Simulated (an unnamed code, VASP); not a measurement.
PtS2 in VASP and in the unnamed code

File INCAR:

```
SYSTEM = PtS2
PREC = Accurate ; ENCUT = 520
EDIFF = 1E-7 ; ISMEAR = -1
SIGMA = 0.02 ; LREAL = .FALSE.
LASPH = .TRUE. ; NELM = 100
ALGO = Normal ; ISIF = 2
LWAVE = .FALSE. ; LCHARG = .TRUE.
GGA = PE ; LELF = .TRUE.
LVHAR = .TRUE. ; NBANDS = 18
```

File KPOINTS:

```
regular mesh
0
G
  12 12 6
  0 0 0
```

File POSCAR:

```
PtS2
1.0
    3.5526415781      0.0000000000      0.0000000000
   -1.7763207890      3.0766778572      0.0000000000
    0.0000000000      0.0000000000      5.1227110621
Pt S
1 2
Direct
    0.0000000000      0.0000000000      0.0000000000
    0.3333333333      0.6666666667      0.2392599767
    0.6666666667      0.3333333333      0.7607400233
```

Input for the unnamed code:

```yaml
crystal:
  lattice:
    - [3.5526415781, 0.0, 0.0]
    - [-1.776320789, 3.0766778572, 0.0]
    - [0.0, 0.0, 5.1227110621]
  atoms:
    - { symbol: Pt, position: [0.0, 0.0, 0.0] }
    - { symbol: S, position: [0.3333333333, 0.6666666667, 0.2392599767] }
    - { symbol: S, position: [0.6666666667, 0.3333333333, 0.7607400233] }
kpoints:
  mp_grid: { grid: [12, 12, 6] }
  band_path:
    path:
      - [0.0, 0.0, 0.0]
      - [0.5, 0.0, 0.0]
      - [0.3333333333, 0.3333333333, 0.0]
      - [0.0, 0.0, 0.5]
      - [0.5, 0.0, 0.5]
      - [0.3333333333, 0.3333333333, 0.5]
      - [0.0, 0.1666666667, 0.1666666667]
      - [0.0, 0.25, 0.3333333333]
    npoints: 1
hamiltonian:
  xc: pbe
scf:
  occupations: { method: fermi_dirac, width: 0.02 }
  n_extra_bands: 4
output:
  forces: true
  stress: true
  eigenvalues: true
  write_density: true
  write_potential: true
  elf: true
  volumetric_format: npy
```

Alike in both runs: task single point; functional PBE; k mesh 12 × 12 × 6; occupations fermi-dirac, width 0.02 eV; no spin polarisation.

|  | VASP | unnamed code |
| --- | --- | --- |
| version | VASP 6.6.1 | unnamed code |
| potentials or method | VASP PAW PBE potentials, release 64 (Pt, S) | plane waves, PAW |
| plane-wave cutoff (eV) | 520 | 420 |
| valence electrons in the cell | 22 | 30 |

|  | VASP | unnamed code | unnamed code less VASP |
| --- | --- | --- | --- |
| pressure (GPa) | 3.2 | 3.6 | +0.45 |
| traceless stress, the component that is largest in VASP (GPa) | -0.88 | -1.02 | -0.138 |
| rms of the force components (eV/Å) | 0.012 | 0.031 | +0.0188 |

Atom by atom the forces differ by 0.019 eV/Å (rms over components). VASP's potentials hold 22 valence electrons a cell and the unnamed code's 30, so a difference there can come from the potentials and not from the codes.

Neither program's run includes spin-orbit coupling.

Time and hardware:

|  | VASP | unnamed code |
| --- | --- | --- |
| wall time | not given | 5.3 s |
| run on | 1 core | 2 threads |
| processor | Intel Xeon 6975P-C (Granite Rapids) | not recorded |
| launch command | `mpirun -np 1 vasp_std > vasp.out` | `dft run input.yaml --threads 2 --pin off --max-ram 2211MiB --backend cpu --events-out ev --progress --plain --runs-dir out` |

Each time is that of a single run on a shared host, so it is rough. A time includes anything else that the run computed. The unnamed code was a development build. These times show the scale of the cost.
